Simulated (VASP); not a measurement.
# TmO in VASP: further runs, part 2 of 2

VASP 6.6.1. The steps go on from the part before.

**3. Relaxation of cell and atoms, PBE**

INCAR reads:

```
SYSTEM = TmO
  ALGO = Normal
  EDIFF = 1E-7
  EDIFFG = -0.025
  ENCUT = 600
  GGA = PE
  GGA_COMPAT = .False.
  IBRION = 2
  ISIF = 3
  ISMEAR = 0
  LASPH = .True.
  LCHARG = .False.
  LMAXMIX = 6
  LREAL = .False.
  LWAVE = .False.
  NELM = 200
  NELMIN = 4
  NSW = 80
  PREC = Accurate
  SIGMA = 0.2
```

KPOINTS reads:

```
k-points
0
Gamma
  8 8 4
  0 0 0
```

POSCAR reads:

```
TmO
1.0
    0.0141897878      2.8708853787     -0.0273772129
    0.0536326049     -0.0273772129      2.8551580480
    5.8022071490      0.0283795756      0.1072652099
Tm O
2 2
Direct
    0.0050291928      0.0119221763      0.4943112407
    0.0011524321     -0.0222845877     -0.0041542274
    0.4851037100      0.4978061552      0.2522408843
    0.5087146651      0.5125562562      0.7576021024
```

Potentials or basis: VASP PAW PBE potentials, release 64 (Tm_3, O), 4f in core.

The run is started by

```console
> cat potpaw_PBE.64/Tm_3/POTCAR potpaw_PBE.64/O/POTCAR > POTCAR
> mpirun -np 1 vasp_std > vasp.out
```

OUTCAR:

```text
SYSTEM = TmO
   EDIFF = 1E-7
   EDIFFG = -0.025
   ENCUT = 600
   GGA = PE
   IBRION = 2
   ISIF = 3
   ISMEAR = 0
   LASPH = .True.
   LREAL = .False.
   NELM = 200
   NELMIN = 4
   NSW = 80
   PREC = Accurate

 ion  position               nearest neighbor table
   1  0.005  0.012  0.494-   3 2.35   3 2.47   4 2.47   3 2.49   4 2.53   3 2.54   4 2.57   4 2.57
                             2 2.90   2 2.91
   2  0.001  0.978  0.996-   4 2.40   4 2.44   3 2.45   3 2.45   4 2.47   4 2.49   3 2.54   3 2.61
                             1 2.90   1 2.91
   3  0.485  0.498  0.252-   1 2.35   2 2.45   2 2.45   1 2.47   1 2.49   1 2.54   2 2.54   2 2.61

   4  0.509  0.513  0.758-   2 2.40   2 2.44   2 2.47   1 2.47   2 2.49   1 2.53   1 2.57   1 2.57

  LATTYP: Found a triclinic cell.
 ALAT       =     6.3642187287
 B/A-ratio  =     0.4511238693
 C/A-ratio  =     1.0311604893
 COS(alpha) =     0.0002583624
 COS(beta)  =     0.2102688512
 COS(gamma) =     0.8937099702

  Lattice vectors:

 A1 = (  -0.0820121805,  -5.7143935445,  -2.8004036222)
 A2 = (  -0.0141897878,  -2.8708853787,   0.0273772129)
 A3 = (  -5.8558397539,  -0.0010023627,  -2.9624232579)

Analysis of symmetry for initial positions (statically):
[... 285 lines left out ...]
  ---------------------------------------------------
  free  energy   TOTEN  =       -27.2869387762 eV

  energy  without entropy=      -27.2567661280  energy(sigma->0) =      -27.27185245

[... ionic steps 4 to 7 ...]

--------------------------------------- Ionic step        8  -------------------------------------------

 number of electron      29.9999988 magnetization

------------------------ aborting loop because EDIFF is reached ----------------------------------------
[... 71 lines left out ...]
--------------------------------------- Ionic step       10  -------------------------------------------

 number of electron      29.9999987 magnetization

 Free energy of the ion-electron system (eV)
  ---------------------------------------------------
  ext. energy  EPLUGINS =         0.00000000
  ---------------------------------------------------
  free energy    TOTEN  =       -27.31485836 eV

  energy without entropy =      -27.28693146  energy(sigma->0) =      -27.30089491

 E-fermi :   7.0905     XC(G=0): -12.2595

 val. band max:        7.0716579279   @ k =   0.1250   0.5000   0.2500
 cond. band min:       7.2969193719   @ k =   0.5000   0.1250   0.2500
 fundamental gap:      0.2252614440
 Fermi energy:         7.0905429610

 k-point     1 :       0.0000    0.0000    0.0000
  band No.  band energies     occupation
      1     -20.2574      2.00000
      2     -18.3657      2.00000
      3     -18.3648      2.00000
      4     -18.3635      2.00000
      5     -18.1887      2.00000
      6     -18.1868      2.00000
[... 505 lines left out ...]
      6     -18.1398      2.00000
[... 11 lines left out ...]
     18       9.8344      0.00000
     19      11.1162      0.00000

 [... further k-points ...]

------------------------ aborting loop because EDIFF is reached ----------------------------------------

  FORCE on cell =-STRESS in cart. coord.  units (eV):
  Direction    XX          YY          ZZ          XY          YZ          ZX
  --------------------------------------------------------------------------------------
  -------------------------------------------------------------------------------------
  Total       -0.0092973     -0.0297299      0.0015595     -0.0055734     -0.0048947      0.0193867
  in kB       -0.3025267     -0.9673877      0.0507434     -0.1813542     -0.1592702      0.6308280
  external PRESSURE =      -0.4063903 kB  Pullay stress =       0.0000000 kB
[... 19 lines left out ...]
  FREE ENERGIE OF THE ION-ELECTRON SYSTEM (eV)
  ---------------------------------------------------
  free  energy   TOTEN  =       -27.3148583647 eV

  energy  without entropy=      -27.2869314607  energy(sigma->0) =      -27.30089491

 reached required accuracy - stopping structural energy minimisation
```

It took 9.3 min on 1 thread of Intel Xeon Platinum 8488C (Sapphire Rapids), shared host; peak memory 0.29 GiB.

Results:

```yaml
Free_energy: -27.3149 eV
Relaxed_volume: 12.31 Å³/atom
Relaxed_cell: a = 2.910 Å, b = 2.909 Å, c = 5.818 Å, α = 90.11°, β = 89.97°, γ = 89.98°
Space_group_after_relaxing_to_0.1_Å: Pm-3m (No. 221)
Energy_gained_by_relaxing: 23.4 meV/atom
Ionic_steps: 10
Pressure_after_relaxing: 0.0 GPa
Largest_force_after_relaxing: 0.018 eV/Å
Band_gap_on_the_k_mesh: zero (bands 15 and 16 overlap by 4.66 eV)
```

Forces in eV/Å, atoms in the order of the input:
```
Tm   0.002  0.007 -0.016
Tm  -0.010 -0.003  0.005
O    0.004 -0.002  0.002
O    0.004 -0.002  0.009
```

Step by step:
```
step  energy change (eV)  largest force (eV/Å)  pressure (GPa)  volume (Å³)
   1              0.0000                0.4890            6.62        47.54
   2             -0.0514                0.2655           -4.40        50.99
   3             -0.0658                0.2768           -1.16        49.83
   4             -0.0793                0.2007           -0.52        49.51
   5             -0.0872                0.1266            0.70        49.03
   6             -0.0926                0.0611           -0.02        49.25
   7             -0.0926                0.0593           -0.02        49.25
   8             -0.0932                0.0516           -0.05        49.25
   9             -0.0934                0.0841           -0.05        49.26
  10             -0.0937                0.0177           -0.04        49.24
```

Final structure:
```xyz
4
Lattice="0.0006 2.9096 0.0005 -0.0031 0.0004 2.9087 5.8181 0.0018 -0.0047" Properties=species:S:1:pos:R:3 pbc="T T T"
Tm    2.9101    2.9088    0.0021
Tm   -0.0024    0.0015    2.9064
O     1.4526    1.4557    1.4534
O     4.3618    1.4566    1.4494
```

Levels at points of the mesh, in eV from the Fermi level:
```
           k point  band 11  band 12  band 13  band 14  band 15  band 16  band 17  band 18  band 19
(0.00, 0.00, 0.00)    -5.25    -4.51    -4.50    -4.50    -2.15    -2.15    -0.87    -0.09     3.39
(0.50, 0.00, 0.00)    -6.10    -5.26    -5.24    -4.33    -0.95    -0.88     0.60     3.39     3.47
(0.00, 0.50, 0.00)    -6.10    -5.25    -5.25    -4.33    -0.95    -0.87     0.60     3.40     3.47
(0.50, 0.50, 0.00)    -8.11    -6.10    -6.10    -4.33    -0.95     0.60     3.46     3.47     4.94
(0.00, 0.00, 0.50)    -4.87    -4.87    -4.87    -4.86    -1.58    -1.58     0.89     0.89     2.61
(0.50, 0.00, 0.50)    -5.77    -5.77    -4.83    -4.83    -0.14    -0.14     2.37     2.38     4.45
(0.00, 0.50, 0.50)    -5.77    -5.77    -4.83    -4.83    -0.14    -0.14     2.37     2.37     4.45
(0.50, 0.50, 0.50)    -7.17    -7.17    -6.59    -6.59     2.50     2.50     3.13     3.13     4.18
```

Caveat: spin-orbit coupling is left out, which moves the levels of the heavy elements; the 4f electrons are frozen in the core, so they carry no moment and show no levels; the run has no spin polarisation.
